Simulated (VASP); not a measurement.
Crystal: GaAs.

```
CELL_PARAMETERS angstrom
0.02096 2.85405 2.85405
2.85405 0.02096 2.85405
2.85405 2.85405 0.02096
ATOMIC_POSITIONS crystal
Ga 0.00045 0.00045 0.00045
As 0.24955 0.24955 0.24955
```

This cell differs from its parent crystal: strain along [111] +1.1%.

Base run:

```yaml
Program: VASP 6.6.1
Functional: PBE
Potentials_or_basis: VASP PAW PBE potentials, release 64 (Ga_d, As)
Cutoff: 500 eV
k_mesh: 8 × 8 × 8
Occupations: fermi-dirac, width 0.02 eV
Spin: no spin polarisation
```

Its results: band gap on the k mesh 0.36 eV, direct; pressure 2.1 GPa.

**Question.** The run is repeated on the same cell with these changes: functional from PBE to r2SCAN; cutoff from 500 eV to 550 eV; occupations from fermi-dirac, width 0.02 eV to gaussian, width 0.01 eV. What comes out?

**Answer.** Band gap on the k mesh 0.82 eV, direct; pressure -0.7 GPa.

Caveats: the PAW data sets were made with another functional, which shifts forces and pressure a little (some runs).

A k mesh can miss the band edges.

Wall times with 2 atoms in the input: PBE single point, 40 s; r2SCAN single point, 2 min. They ran on one MPI rank of Intel Xeon Platinum 8259CL (Skylake/Cascade Lake). Launch command: `mpirun -np 1 vasp_std > vasp.out`. This isn't a like-for-like benchmark. The hosts were shared with other jobs.
